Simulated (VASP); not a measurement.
# NaCl (Fm-3m) in VASP: single point with r2SCAN

Aim: the single point of NaCl with r2SCAN.

Everything below comes from runs of VASP 6.6.1. Logs are shortened: lines on timing, memory, paths and dates and some standing lists are left out, and cuts for length are marked.

### 1 The cell of the first run

Symmetry: Fm-3m, No. 225, cubic system. Conventional cell: a = 5.602 Å, b = 5.602 Å, c = 5.602 Å, α = 90.00°, β = 90.00°, γ = 90.00°. Na (site symmetry m-3m) has 6 Cl at 2.80 Å within 3.7 Å. Within 3.7 Å of Cl (site symmetry m-3m) lie 6 Na at 2.80 Å.

### 2 Single point, r2SCAN

Contents of POSCAR:

```
NaCl
1.0
    0.0000000000      2.8008969480      2.8008969480
    2.8008969480      0.0000000000      2.8008969480
    2.8008969480      2.8008969480      0.0000000000
Na Cl
1 1
Direct
    0.0000000000      0.0000000000      0.0000000000
    0.5000000000      0.5000000000      0.5000000000
```

Contents of INCAR.step1:

```
PREC = Accurate
ENCUT = 550
ISMEAR = 0
SIGMA = 0.02
LREAL = F
LASPH = T
NELM = 120
NBANDS = 14
GGA = PE
ALGO = Normal
EDIFF = 1E-5
LWAVE = T
LCHARG = F
GGA_COMPAT = F
```

Contents of INCAR.step2:

```
PREC = Accurate
ENCUT = 550
EDIFF = 1E-6
ISMEAR = 0
SIGMA = 0.02
LREAL = F
LASPH = T
NELM = 120
ALGO = Normal
ISIF = 2
LWAVE = F
LCHARG = T
METAGGA = R2SCAN
LMIXTAU = T
LELF = T
LVHAR = T
NBANDS = 14
ISTART = 1
GGA_COMPAT = F
```

Contents of KPOINTS:

```
Automatic mesh
0
Gamma
  8 8 8
```

Potentials or basis: VASP PAW PBE potentials, release 64 (Na_pv, Cl).

Launch:

```console
$ cat potpaw_PBE.64/Na_pv/POTCAR potpaw_PBE.64/Cl/POTCAR > POTCAR
$ cp INCAR.step1 INCAR
$ mpirun -np 1 vasp_std > vasp.out
$ cp INCAR.step2 INCAR
$ mpirun -np 1 vasp_std > vasp.out
```

OUTCAR:

```text
PREC = Accurate
   ENCUT = 550
   EDIFF = 1E-6
   ISMEAR = 0
   LREAL = F
   LASPH = T
   NELM = 120
   ISIF = 2
   METAGGA = R2SCAN
   ISTART = 1

 ion  position               nearest neighbor table
   1  0.000  0.000  0.000-
   2  0.500  0.500  0.500-

  LATTYP: Found a face centered cubic cell.
 ALAT       =     5.6017938960

  Lattice vectors:

 A1 = (   0.0000000000,   2.8008969480,   2.8008969480)
 A2 = (   2.8008969480,   0.0000000000,   2.8008969480)
 A3 = (   2.8008969480,   2.8008969480,   0.0000000000)

Analysis of symmetry for initial positions (statically):
=====================================================================
 Subroutine PRICEL returns:
 Original cell was already a primitive cell.

 Routine SETGRP: Setting up the symmetry group for a
 face centered cubic supercell.

 Subroutine GETGRP returns: Found 48 space group operations
 (whereof 48 operations were pure point group operations)
 out of a pool of 48 trial point group operations.

The static configuration has the point symmetry O_h .

Analysis of symmetry for dynamics (positions and initial velocities):
=====================================================================
 Subroutine PRICEL returns:
 Original cell was already a primitive cell.

 Routine SETGRP: Setting up the symmetry group for a
 face centered cubic supercell.

 Subroutine GETGRP returns: Found 48 space group operations
 (whereof 48 operations were pure point group operations)
 out of a pool of 48 trial point group operations.

The dynamic configuration has the point symmetry O_h .

 Subroutine INISYM returns: Found 48 space group operations
 (whereof 48 operations are pure point group operations),
 and found     1 'primitive' translations

----------------------------------------------------------------------------------------

                                     Primitive cell

  volume of cell :      43.9462

  direct lattice vectors                    reciprocal lattice vectors
     0.000000000  2.800896948  2.800896948    -0.178514244  0.178514244  0.178514244
     2.800896948  0.000000000  2.800896948     0.178514244 -0.178514244  0.178514244
     2.800896948  2.800896948  0.000000000     0.178514244  0.178514244 -0.178514244

  length of vectors
     3.961066451  3.961066451  3.961066451     0.309195740  0.309195740  0.309195740

  position of ions in fractional coordinates (direct lattice)
     0.000000000  0.000000000  0.000000000
     0.500000000  0.500000000  0.500000000

  ion indices of the primitive-cell ions
   primitive index   ion index
                 1           1
                 2           2

----------------------------------------------------------------------------------------

 KPOINTS: Automatic mesh

Automatic generation of k-mesh.
 Grid dimensions read from file:
 generate k-points for:    8    8    8

 Generating k-lattice:

  Cartesian coordinates                     Fractional coordinates (reciprocal lattice)
    -0.022314280  0.022314280  0.022314280     0.125000000  0.000000000  0.000000000
     0.022314280 -0.022314280  0.022314280     0.000000000  0.125000000  0.000000000
     0.022314280  0.022314280 -0.022314280     0.000000000  0.000000000  0.125000000

  Length of vectors
     0.038649467  0.038649467  0.038649467

  Shift w.r.t. Gamma in fractional coordinates (k-lattice)
     0.000000000  0.000000000  0.000000000

 Subroutine IBZKPT returns following result:
 ===========================================

 Found     29 irreducible k-points:

 Following reciprocal coordinates:
            Coordinates               Weight
  0.000000  0.000000  0.000000      1.000000
  0.125000  0.000000  0.000000      8.000000
  0.250000  0.000000  0.000000      8.000000
  0.375000  0.000000  0.000000      8.000000
  0.500000  0.000000  0.000000      4.000000
  0.125000  0.125000  0.000000      6.000000
[... 16 lines left out ...]
  0.500000  0.250000  0.125000     48.000000
 -0.375000  0.250000  0.125000     24.000000
 [... further k-points ...]
   k-points           NKPTS =     29   k-points in BZ     NKDIM =     29   number of bands    NBANDS=     14
   number of dos      NEDOS =    301   number of ions     NIONS =      2
   total plane-waves  NPLWV =  27000
   dimension x,y,z NGX =    30 NGY =   30 NGZ =   30
   dimension x,y,z NGXF=    60 NGYF=   60 NGZF=   60
   ions per type =               1   1
   NGX,Y,Z   is equivalent  to a cutoff of  12.59, 12.59, 12.59 a.u.
   NGXF,Y,Z  is equivalent  to a cutoff of  25.18, 25.18, 25.18 a.u.
 SYSTEM =  unknown system
   PREC   = accura    normal or accurate (medium, high low for compatibility)
   ISTART =      1    job   : 0-new  1-cont  2-samecut
   ICHARG =      0    charge: 1-file 2-atom 10-const
   ISPIN  =      1    spin polarized calculation?
   LNONCOLLINEAR =      F non collinear calculations
   LSORBIT =      F    spin-orbit coupling
   LASPH  =      T    aspherical Exc in radial PAW
   ENCUT  =  550.0 eV  40.42 Ry    6.36 a.u.   7.57  7.57  7.57*2*pi/ulx,y,z
   NELM   =    120;   NELMIN=  2; NELMDL=  0     # of ELM steps
   EDIFF  = 0.1E-05   stopping-criterion for ELM
   LREAL  =      F    real-space projection
   EDIFFG = 0.1E-04   stopping-criterion for IOM
   NSW    =      0    number of steps for IOM
   IBRION =     -1    ionic relax: 0-MD 1-quasi-New 2-CG
   NFREE  =      0    steps in history (QN), initial steepest desc. (CG)
   ISIF   =      2    stress and relaxation
   ISYM   =      2    0-nonsym 1-usesym 2-fastsym
   POTIM  = 0.5000    time-step for ionic-motion
   TEBEG  =    0.0;   TEEND  =   0.0 temperature during run
   PSTRESS=    0.0 pullay stress
   NELECT =      14.0000    total number of electrons
   NUPDOWN=      -1.0000    fix difference up-down
   EMIN   =  10.00;   EMAX   =-10.00  energy-range for DOS
   EFERMI =   0.00;   METHOD = LEGACY
   ISMEAR =     0;   SIGMA  =   0.02  broadening in eV -4-tet -1-fermi 0-gaus
   EFERMI_NEDOS =   21; number of points for ismear=-14 and -15
   IALGO  =     38    algorithm
   IMIX   =      4    mixing-type and parameters
     AMIX     =   0.40;   BMIX     =  1.00
     AMIX_MAG =   1.60;   BMIX_MAG =  1.00
  volume/ion in A,a.u.               =      21.97       148.28
  Fermi-wavevector in a.u.,A,eV,Ry     =   1.118091  2.112885 17.009009  1.250127
  Thomas-Fermi vector in A             =   2.254719
   LORBIT       =      0    0 simple, 1 ext, 2 COOP (PROOUT), +10 PAW based schemes
   METAGGA = R2SCAN    functional components
   LHFCALC =     F    Hartree Fock is set to
   AEXX    =    0.0000 exact exchange contribution
   IVDW    =     0    specifies the selected vdW correction
   LEPSILON=     F    determine dielectric tensor
   LRPA    =     F    only Hartree local field effects (RPA)
 non-spin polarized calculation
 Gauss-broadening in eV      SIGMA  =   0.02
  energy-cutoff  :      550.00
  volume of cell :       43.95
 maximum number of plane-waves:      1305
   NGX = 15   NGY = 15   NGZ = 15

 number of electron      14.0000004 magnetization

 Free energy of the ion-electron system (eV)
  ---------------------------------------------------
  ext. energy  EPLUGINS =         0.00000000
  ---------------------------------------------------
  free energy    TOTEN  =       -13.79124565 eV

  energy without entropy =      -13.79124565  energy(sigma->0) =      -13.79124565

 E-fermi :  -0.9460     XC(G=0):  -8.7399

 val. band max:       -1.0457429072   @ k =   0.0000   0.0000   0.0000
 cond. band min:       4.9610883529   @ k =   0.0000   0.0000   0.0000
 fundamental gap:      6.0068312601
 Fermi energy:        -0.9460050135

 k-point     1 :       0.0000    0.0000    0.0000
  band No.  band energies     occupation
      1     -22.5277      2.00000
      2     -22.5277      2.00000
      3     -22.5277      2.00000
      4     -14.3150      2.00000
      5      -1.0457      2.00000
      6      -1.0457      2.00000
      7      -1.0457      2.00000
      8       4.9611      0.00000
      9      10.7340      0.00000
     10      10.7340      0.00000
     11      10.7340      0.00000
     12      13.0091      0.00000
     13      13.0091      0.00000
     14      14.6467      0.00000

 k-point     2 :       0.1250    0.0000    0.0000
  band No.  band energies     occupation
      1     -22.5324      2.00000
      2     -22.5280      2.00000
      3     -22.5280      2.00000
      4     -14.2646      2.00000
      5      -1.4149      2.00000
      6      -1.0906      2.00000
      7      -1.0906      2.00000
      8       5.4584      0.00000
      9      10.1968      0.00000
     10      10.9485      0.00000
     11      10.9485      0.00000
     12      12.7957      0.00000
     13      12.7957      0.00000
     14      15.6748      0.00000

 k-point     3 :       0.2500    0.0000    0.0000
  band No.  band energies     occupation
      1     -22.5435      2.00000
      2     -22.5287      2.00000
      3     -22.5287      2.00000
      4     -14.1392      2.00000
      5      -2.1625      2.00000
      6      -1.1955      2.00000
      7      -1.1955      2.00000
      8       6.4146      0.00000
      9       9.7172      0.00000
     10      11.1247      0.00000
     11      11.1247      0.00000
     12      13.0315      0.00000
     13      13.0315      0.00000
     14      15.8403      0.00000
[... 324 lines left out ...]
 k-point    23 :       0.5000    0.2500    0.1250
  band No.  band energies     occupation
      1     -22.5503      2.00000
      2     -22.5355      2.00000
      3     -22.5312      2.00000
      4     -13.9598      2.00000
      5      -2.6288      2.00000
      6      -1.7666      2.00000
      7      -1.4310      2.00000
      8       7.9552      0.00000
      9       9.3518      0.00000
     10       9.7726      0.00000
     11      11.8067      0.00000
     12      13.6021      0.00000
     13      16.1004      0.00000
     14      16.4803      0.00000

 k-point    24 :      -0.3750    0.2500    0.1250
  band No.  band energies     occupation
      1     -22.5526      2.00000
      2     -22.5359      2.00000
      3     -22.5320      2.00000
      4     -13.9185      2.00000
      5      -2.7530      2.00000
      6      -1.8492      2.00000
      7      -1.4864      2.00000
      8       8.0263      0.00000
      9       9.4986      0.00000
     10      10.0694      0.00000
     11      11.6197      0.00000
     12      14.2541      0.00000
     13      15.6884      0.00000
     14      16.5930      0.00000

 [... further k-points ...]
[... 5 lines left out ...]
  --------------------------------------------------------------------------------------
  -------------------------------------------------------------------------------------
  Total       -0.0222417     -0.0222417     -0.0222417     -0.0000000      0.0000000      0.0000000
  in kB       -0.8108797     -0.8108797     -0.8108797     -0.0000000      0.0000000      0.0000000
  external PRESSURE =      -0.8108797 kB  Pullay stress =       0.0000000 kB

 VOLUME and BASIS-vectors are now :
 -----------------------------------------------------------------------------
  energy-cutoff  :      550.00
  volume of cell :       43.95
      direct lattice vectors                 reciprocal lattice vectors
     0.000000000  2.800896948  2.800896948    -0.178514244  0.178514244  0.178514244
     2.800896948  0.000000000  2.800896948     0.178514244 -0.178514244  0.178514244
     2.800896948  2.800896948  0.000000000     0.178514244  0.178514244 -0.178514244

 POSITION                                       TOTAL-FORCE (eV/Angst)
 -----------------------------------------------------------------------------------
      0.00000      0.00000      0.00000         0.000000      0.000000      0.000000
      2.80090      2.80090      2.80090        -0.000000     -0.000000     -0.000000
 -----------------------------------------------------------------------------------
    total drift:                               -0.000000      0.000000      0.000000

  FREE ENERGIE OF THE ION-ELECTRON SYSTEM (eV)
  ---------------------------------------------------
  free  energy   TOTEN  =       -13.7912456544 eV

  energy  without entropy=      -13.7912456544  energy(sigma->0) =      -13.79124565
```

It took 2.4 min on 1 thread of Intel Xeon 8481C, shared host; peak memory 0.17 GiB.

Results:

| Item | Value |
| --- | --- |
| Free energy | -13.7912 eV |
| Pressure | -0.1 GPa |
| Band gap on the k mesh | 6.01 eV |

Levels at points of the mesh, in eV from the valence-band top:
```
           k point  band 3  band 4  band 5  band 6  band 7  band 8  band 9  band 10  band 11  band 12
(0.00, 0.00, 0.00)  -21.48  -13.27    0.00    0.00    0.00    6.01   11.78    11.78    11.78    14.05
(0.50, 0.00, 0.00)  -21.48  -12.91   -1.98   -0.29   -0.29    7.98   11.79    11.82    11.82    16.12
(0.50, 0.50, 0.00)  -21.49  -12.86   -1.74   -0.63   -0.63    8.50    8.60    12.36    16.11    16.11
```

Caveat: the PAW data sets were made with another functional, which shifts forces and pressure a little.
